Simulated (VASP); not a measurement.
Set up this calculation in VASP 6.6.1, as the native input.

```yaml
Task: single point
Functional: PBEsol
Potentials_or_basis: VASP PAW PBE potentials, release 64 (Sr_sv, Ti_sv, O)
Cutoff: 520 eV
k_mesh: 8 × 8 × 8
Occupations: gaussian, width 0.02 eV
Spin: no spin polarisation
Dipole_correction: no
Further_INCAR_settings: ALGO = Normal; EDIFF = 1e-06; NBANDS = 28; ISYM = 0
```

The structure of SrTiO3 lies in POSCAR:

```
SrTiO3
1.0
    3.9068462432      0.0000000000      0.0000000000
    0.0000000000      3.9068462432      0.0000000000
    0.0000000000      0.0000000000      3.9068462432
Sr Ti O
1 1 3
Direct
    0.5000000000      0.5000000000      0.5000000000
    0.0000000000      0.0000000000      0.0000000000
    0.5000000000      0.0000000000      0.0000000000
    0.0000000000      0.5000000000      0.0000000000
    0.0000000000      0.0000000000      0.5000000000
```

The input as run:

INCAR

```
ALGO = Normal ; EDIFF = 1E-6
ENCUT = 520 ; GGA = PS
ISIF = 2 ; ISMEAR = 0
ISYM = 0 ; LASPH = T
LCHARG = T ; LELF = T
LREAL = F ; LVHAR = T
LWAVE = F ; NBANDS = 28
NELM = 100 ; PREC = Accurate
SIGMA = 0.02
```

KPOINTS

```
k-points
0
Gamma
  8 8 8
```

Potentials or basis: VASP PAW PBE potentials, release 64 (Sr_sv, Ti_sv, O).

The run is started by

```bash
$ cat potpaw_PBE.64/Sr_sv/POTCAR potpaw_PBE.64/Ti_sv/POTCAR potpaw_PBE.64/O/POTCAR > POTCAR
$ mpirun -np 1 vasp_std > vasp.out
```

It gave:

```yaml
Pressure: -1.5 GPa
Band_gap_on_the_k_mesh: 1.80 eV (least direct gap 2.16 eV)
```

Caveat: the PAW data sets were made with another functional, which shifts forces and pressure a little.

It took 3.2 min on 1 thread of Intel(R) Xeon(R) 6975P-C (Granite Rapids) (shared host), peak memory 0.5 GiB.
